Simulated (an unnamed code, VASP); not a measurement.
**WS in VASP and in the unnamed code**

```
CELL_PARAMETERS angstrom
3.93889 0.00000 0.00000
0.00000 3.93889 0.00000
0.00000 0.00000 4.97713
ATOMIC_POSITIONS crystal
W 0.00000 0.50000 0.23510
W 0.50000 0.00000 0.76490
S 0.00000 0.00000 0.00000
S 0.50000 0.50000 0.00000
```

Alike in both runs: task relaxation of cell and atoms; functional PBE; k mesh 4 × 4 × 4; occupations gaussian, width 0.1 eV; no spin polarisation.

```csv
,VASP,unnamed code
version,VASP 6.6.1,unnamed code
potentials or method,"VASP PAW PBE potentials, release 64 (W_sv, S), cutoff 600 eV","scalar-relativistic, plane waves, PAW"
valence electrons in the cell,40,40
```

The unnamed code gave:

| Item | Value |
| --- | --- |
| gap on the k mesh at the Fermi level, each at its own relaxed structure (eV) | none |
| relaxed volume (Å³/atom) | 15.84 |
| relaxed cell length with the largest relative difference (Å) | 4.394 |

Question: What did VASP give for the same quantities?

Answer: gap on the k mesh at the Fermi level, each at its own relaxed structure (eV): none; relaxed volume (Å³/atom): 15.84; relaxed cell length with the largest relative difference (Å): 4.399.

A gap of «none» marks a metal or a gap that the smearing closes.

The k mesh is coarse, so the values compare programs but aren't converged. Spin-orbit coupling is off throughout. Noted on VASP's run: the volume moved by over 15 %.

Run times:

- unnamed code: 7.3 s of wall time on 1 thread of an Intel Xeon Platinum 8488C (Sapphire Rapids), started by `dft run input.yaml --threads 1 --pin off --max-ram 2560MiB --backend cpu --events-out ev --progress --plain --runs-dir out`.

Each run was timed once on a host shared with other jobs, which can slow it. The unnamed code's time covers its whole relaxation, of 6 steps. The unnamed code was a development build.
